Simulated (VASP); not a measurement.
# WS2 (P6_3/mmc) in VASP: relaxation of cell and atoms with PBE

Aim: the relaxation of cell and atoms of WS2 with PBE.

Everything below comes from runs of VASP 6.6.1. Logs are shortened: lines on timing, memory, paths and dates and some standing lists are left out, and cuts for length are marked.

**1. The cell of the first run**

It takes space group P6_3/mmc (No. 194, hexagonal). Conventional cell: a = 3.231 Å, b = 3.231 Å, c = 15.023 Å, α = 90.00°, β = 90.00°, γ = 120.00°. W (site symmetry -6m2) has 6 S at 2.45 Å within 3.2 Å. Within 3.2 Å of S (site symmetry 3m) lie 3 W at 2.45 Å and 1 S at 3.17 Å.

**2. Relaxation of cell and atoms, PBE**

Input file INCAR:

```
PREC     = Accurate       # precision mode
ENCUT    = 600            # plane-wave cutoff, eV
EDIFF    = 1E-6           # SCF threshold, eV
ISMEAR   = 0              # smearing method
SIGMA    = 0.02           # smearing width, eV
LREAL    = False          # projectors in reciprocal space
LASPH    = True           # aspherical terms in the spheres
NELM     = 80             # most SCF steps
ALGO     = Normal         # electronic algorithm
ISIF     = 3              # what is computed and relaxed
LWAVE    = False          # write WAVECAR
LCHARG   = False          # write CHGCAR
GGA      = PE             # functional
IBRION   = 2              # ionic algorithm
NSW      = 80             # ionic steps
EDIFFG   = -0.01          # ionic threshold
```

Input file KPOINTS:

```
Automatic mesh
0
Gamma
  12 12 2
```

Input file POSCAR:

```
WS2
1.0
    3.2314185602      0.0000000000      0.0000000000
   -1.6157092801      2.7984905634      0.0000000000
    0.0000000000      0.0000000000     15.0234827797
W S
2 4
Direct
    0.6666666667      0.3333333333      0.2500000000
    0.3333333333      0.6666666667      0.7500000000
    0.6666666667      0.3333333333      0.6444803424
    0.3333333333      0.6666666667      0.3555196576
    0.6666666667      0.3333333333      0.8555196576
    0.3333333333      0.6666666667      0.1444803424
```

Potentials or basis: VASP PAW PBE potentials, release 64 (W_sv, S).

The run is started by

```
> cat potpaw_PBE.64/W_sv/POTCAR potpaw_PBE.64/S/POTCAR > POTCAR
> mpirun -np 1 vasp_std > vasp.out
```

OUTCAR:

```text
PREC = Accurate
   ENCUT = 600
   EDIFF = 1E-6
   ISMEAR = 0
   LREAL = False
   LASPH = True
   NELM = 80
   ISIF = 3
   GGA = PE
   IBRION = 2
   NSW = 80
   EDIFFG = -0.01

 ion  position               nearest neighbor table
   1  0.667  0.333  0.250-   4 2.45   6 2.45   4 2.45   6 2.45   4 2.45   6 2.45
   2  0.333  0.667  0.750-   3 2.45   5 2.45   3 2.45   5 2.45   3 2.45   5 2.45
   3  0.667  0.333  0.644-   2 2.45   2 2.45   2 2.45
   4  0.333  0.667  0.356-   1 2.45   1 2.45   1 2.45
   5  0.667  0.333  0.856-   2 2.45   2 2.45   2 2.45
   6  0.333  0.667  0.144-   1 2.45   1 2.45   1 2.45

  LATTYP: Found a hexagonal cell.
 ALAT       =     3.2314185602
 C/A-ratio  =     4.6491912143

  Lattice vectors:

 A1 = (   3.2314185602,   0.0000000000,   0.0000000000)
 A2 = (  -1.6157092801,   2.7984905634,   0.0000000000)
 A3 = (   0.0000000000,   0.0000000000,  15.0234827797)

Analysis of symmetry for initial positions (statically):
=====================================================================
 Subroutine PRICEL returns:
 Original cell was already a primitive cell.

 Routine SETGRP: Setting up the symmetry group for a
 hexagonal supercell.

 Subroutine GETGRP returns: Found 24 space group operations
 (whereof 12 operations were pure point group operations)
 out of a pool of 24 trial point group operations.

The static configuration has the point symmetry D_3d.
 The point group associated with its full space group is D_6h.

Analysis of symmetry for dynamics (positions and initial velocities):
=====================================================================
 Subroutine PRICEL returns:
 Original cell was already a primitive cell.

 Routine SETGRP: Setting up the symmetry group for a
 hexagonal supercell.

 Subroutine GETGRP returns: Found 24 space group operations
 (whereof 12 operations were pure point group operations)
 out of a pool of 24 trial point group operations.

The dynamic configuration has the point symmetry D_3d.
 The point group associated with its full space group is D_6h.

 Subroutine INISYM returns: Found 24 space group operations
 (whereof 12 operations are pure point group operations),
 and found     1 'primitive' translations

----------------------------------------------------------------------------------------

                                     Primitive cell

  volume of cell :     135.8588

  direct lattice vectors                    reciprocal lattice vectors
     3.231418560  0.000000000  0.000000000     0.309461613  0.178667746  0.000000000
    -1.615709280  2.798490563  0.000000000     0.000000000  0.357335491  0.000000000
     0.000000000  0.000000000 15.023482780     0.000000000  0.000000000  0.066562462

  length of vectors
     3.231418560  3.231418560 15.023482780     0.357335491  0.357335491  0.066562462

  position of ions in fractional coordinates (direct lattice)
     0.666666667  0.333333333  0.250000000
     0.333333333  0.666666667  0.750000000
     0.666666667  0.333333333  0.644480342
     0.333333333  0.666666667  0.355519658
     0.666666667  0.333333333  0.855519658
     0.333333333  0.666666667  0.144480342

  ion indices of the primitive-cell ions
   primitive index   ion index
                 1           1
                 2           2
                 3           3
                 4           4
                 5           5
                 6           6

----------------------------------------------------------------------------------------

 KPOINTS: Automatic mesh

Automatic generation of k-mesh.
 Grid dimensions read from file:
 generate k-points for:   12   12    2

 Generating k-lattice:

  Cartesian coordinates                     Fractional coordinates (reciprocal lattice)
     0.025788468  0.014888979  0.000000000     0.083333333  0.000000000  0.000000000
     0.000000000  0.029777958  0.000000000     0.000000000  0.083333333  0.000000000
     0.000000000  0.000000000  0.033281231     0.000000000  0.000000000  0.500000000

  Length of vectors
     0.029777958  0.029777958  0.033281231

  Shift w.r.t. Gamma in fractional coordinates (k-lattice)
     0.000000000  0.000000000  0.000000000

 Subroutine IBZKPT returns following result:
 ===========================================

 Found     38 irreducible k-points:

 Following reciprocal coordinates:
            Coordinates               Weight
  0.000000  0.000000  0.000000      1.000000
  0.083333 -0.000000  0.000000      6.000000
  0.166667 -0.000000  0.000000      6.000000
  0.250000 -0.000000  0.000000      6.000000
  0.333333 -0.000000  0.000000      6.000000
  0.416667 -0.000000  0.000000      6.000000
[... 16 lines left out ...]
  0.250000 -0.000000  0.500000      6.000000
  0.333333 -0.000000  0.500000      6.000000
 [... further k-points ...]
   k-points           NKPTS =     38   k-points in BZ     NKDIM =     38   number of bands    NBANDS=     31
   number of dos      NEDOS =    301   number of ions     NIONS =      6
   total plane-waves  NPLWV =  94080
   dimension x,y,z NGX =    28 NGY =   28 NGZ =  120
   dimension x,y,z NGXF=    56 NGYF=   56 NGZF=  240
   ions per type =               2   4
   NGX,Y,Z   is equivalent  to a cutoff of  14.41, 14.41, 13.28 a.u.
   NGXF,Y,Z  is equivalent  to a cutoff of  28.81, 28.81, 26.56 a.u.
 SYSTEM =  unknown system
   PREC   = accura    normal or accurate (medium, high low for compatibility)
   ISTART =      0    job   : 0-new  1-cont  2-samecut
   ICHARG =      2    charge: 1-file 2-atom 10-const
   ISPIN  =      1    spin polarized calculation?
   LNONCOLLINEAR =      F non collinear calculations
   LSORBIT =      F    spin-orbit coupling
   LASPH  =      T    aspherical Exc in radial PAW
   ENCUT  =  600.0 eV  44.10 Ry    6.64 a.u.   6.45  6.45 30.01*2*pi/ulx,y,z
   NELM   =     80;   NELMIN=  2; NELMDL= -5     # of ELM steps
   EDIFF  = 0.1E-05   stopping-criterion for ELM
   LREAL  =      F    real-space projection
   EDIFFG = -.1E-01   stopping-criterion for IOM
   NSW    =     80    number of steps for IOM
   IBRION =      2    ionic relax: 0-MD 1-quasi-New 2-CG
   NFREE  =      1    steps in history (QN), initial steepest desc. (CG)
   ISIF   =      3    stress and relaxation
   ISYM   =      2    0-nonsym 1-usesym 2-fastsym
   POTIM  = 0.5000    time-step for ionic-motion
   TEBEG  =    0.0;   TEEND  =   0.0 temperature during run
   PSTRESS=    0.0 pullay stress
   NELECT =      52.0000    total number of electrons
   NUPDOWN=      -1.0000    fix difference up-down
   EMIN   =  10.00;   EMAX   =-10.00  energy-range for DOS
   EFERMI =   0.00;   METHOD = LEGACY
   ISMEAR =     0;   SIGMA  =   0.02  broadening in eV -4-tet -1-fermi 0-gaus
   EFERMI_NEDOS =   21; number of points for ismear=-14 and -15
   IALGO  =     38    algorithm
   IMIX   =      4    mixing-type and parameters
     AMIX     =   0.40;   BMIX     =  1.00
     AMIX_MAG =   1.60;   BMIX_MAG =  1.00
  volume/ion in A,a.u.               =      22.64       152.80
  Fermi-wavevector in a.u.,A,eV,Ry     =   1.188630  2.246185 19.222875  1.412841
  Thomas-Fermi vector in A             =   2.324755
   LORBIT       =      0    0 simple, 1 ext, 2 COOP (PROOUT), +10 PAW based schemes
   GGA     = PE    functional components
   LHFCALC =     F    Hartree Fock is set to
   AEXX    =    0.0000 exact exchange contribution
   IVDW    =     0    specifies the selected vdW correction
   LEPSILON=     F    determine dielectric tensor
   LRPA    =     F    only Hartree local field effects (RPA)
 conjugate gradient relaxation of ions
 non-spin polarized calculation
 Gauss-broadening in eV      SIGMA  =   0.02
  energy-cutoff  :      600.00
  volume of cell :      135.86
 maximum number of plane-waves:      4584
 NGX is ok and might be reduce to    28
   NGX = 13   NGY = 13   NGZ = 61

--------------------------------------- Ionic step        1  -------------------------------------------

 number of electron      52.0000001 magnetization

 Free energy of the ion-electron system (eV)
  ---------------------------------------------------
  ext. energy  EPLUGINS =         0.00000000
  ---------------------------------------------------
  free energy    TOTEN  =       -47.29835359 eV

  energy without entropy =      -47.29835359  energy(sigma->0) =      -47.29835359

------------------------ aborting loop because EDIFF is reached ----------------------------------------

  FORCE on cell =-STRESS in cart. coord.  units (eV):
  Direction    XX          YY          ZZ          XY          YZ          ZX
  --------------------------------------------------------------------------------------
  -------------------------------------------------------------------------------------
  Total       -3.7591278     -3.7591278     -3.4596097      0.0000000      0.0000000     -0.0000000
  in kB      -44.3312517    -44.3312517    -40.7990456      0.0000000      0.0000000     -0.0000000
  external PRESSURE =     -43.1538497 kB  Pullay stress =       0.0000000 kB
[... 145 lines left out ...]
  energy  without entropy=      -47.3628263977  energy(sigma->0) =      -47.36282640

--------------------------------------- Ionic step        5  -------------------------------------------

 number of electron      52.0000000 magnetization

 Free energy of the ion-electron system (eV)
  ---------------------------------------------------
  ext. energy  EPLUGINS =         0.00000000
  ---------------------------------------------------
  free energy    TOTEN  =       -47.36600926 eV

  energy without entropy =      -47.36600926  energy(sigma->0) =      -47.36600926

 E-fermi :   4.8303     XC(G=0):  -9.4655

 val. band max:        4.6270873039   @ k =   0.0000   0.0000   0.0000
 cond. band min:       6.2839616499   @ k =   0.3333   0.3333   0.0000
 fundamental gap:      1.6568743460
 Fermi energy:         4.8302777807

 k-point     1 :       0.0000    0.0000    0.0000
  band No.  band energies     occupation
      1     -69.5745      2.00000
      2     -69.5745      2.00000
      3     -33.8029      2.00000
      4     -33.8029      2.00000
      5     -33.6581      2.00000
      6     -33.6581      2.00000
[... 805 lines left out ...]
     30       7.0402      0.00000
     31       8.1169      0.00000

 [... further k-points ...]

------------------------ aborting loop because EDIFF is reached ----------------------------------------

  FORCE on cell =-STRESS in cart. coord.  units (eV):
  Direction    XX          YY          ZZ          XY          YZ          ZX
  --------------------------------------------------------------------------------------
  -------------------------------------------------------------------------------------
  Total        0.0197305      0.0197305     -0.0432474      0.0000000     -0.0000000     -0.0000000
  in kB        0.2405738      0.2405738     -0.5273146      0.0000000     -0.0000000     -0.0000000
  external PRESSURE =      -0.0153890 kB  Pullay stress =       0.0000000 kB
[... 21 lines left out ...]
  FREE ENERGIE OF THE ION-ELECTRON SYSTEM (eV)
  ---------------------------------------------------
  free  energy   TOTEN  =       -47.3660092644 eV

  energy  without entropy=      -47.3660092644  energy(sigma->0) =      -47.36600926

 reached required accuracy - stopping structural energy minimisation
```

It took 14 min on 1 thread of Oxide Virtual Turin-like, shared host; peak memory 0.38 GiB.

What came out:

| Quantity | Value |
| --- | --- |
| Free energy | -47.3660 eV |
| Relaxed volume | 21.90 Å³/atom |
| Relaxed cell | a = 3.187 Å, b = 3.187 Å, c = 14.938 Å, α = 90.00°, β = 90.00°, γ = 120.00° |
| Space group after relaxing (to 0.05 Å) | P6_3/mmc (No. 194) |
| Energy gained by relaxing | 11.3 meV/atom |
| Ionic steps | 5 |
| Pressure after relaxing | 0.0 GPa |
| Largest force after relaxing | 0.006 eV/Å |
| Band gap on the k mesh | 1.66 eV, indirect (least direct gap 1.80 eV) |

Forces on the atoms (eV/Å):
```
W    0.000  0.000  0.000
W    0.000  0.000  0.000
S    0.000  0.000  0.006
S    0.000  0.000 -0.006
S    0.000  0.000 -0.006
S    0.000  0.000  0.006
```

The path:
| step | energy change (eV) | largest force (eV/Å) | pressure (GPa) | volume (Å³) |
| --- | --- | --- | --- | --- |
| 1 | 0.0000 | 0.5403 | -4.32 | 135.86 |
| 2 | 0.2258 | 1.6283 | 10.49 | 124.22 |
| 3 | -0.0644 | 0.0839 | -0.22 | 131.96 |
| 4 | -0.0645 | 0.0974 | -0.14 | 131.89 |
| 5 | -0.0677 | 0.0065 | 0.00 | 131.40 |

Final structure:
```xyz
6
Lattice="3.1871 0.0000 0.0000 -1.5935 2.7601 0.0000 0.0000 0.0000 14.9377" Properties=species:S:1:pos:R:3 pbc="T T T"
W     1.5935    0.9200    3.7344
W     0.0000    1.8401   11.2033
S     1.5935    0.9200    9.6315
S     0.0000    1.8401    5.3062
S     1.5935    0.9200   12.7750
S     0.0000    1.8401    2.1627
```

Caveat: spin-orbit coupling is left out, which moves the levels of the heavy elements; this functional lacks dispersion, which binds the layers, so the pressure and a relaxed spacing across them are unreliable. A k mesh can miss the band edges.
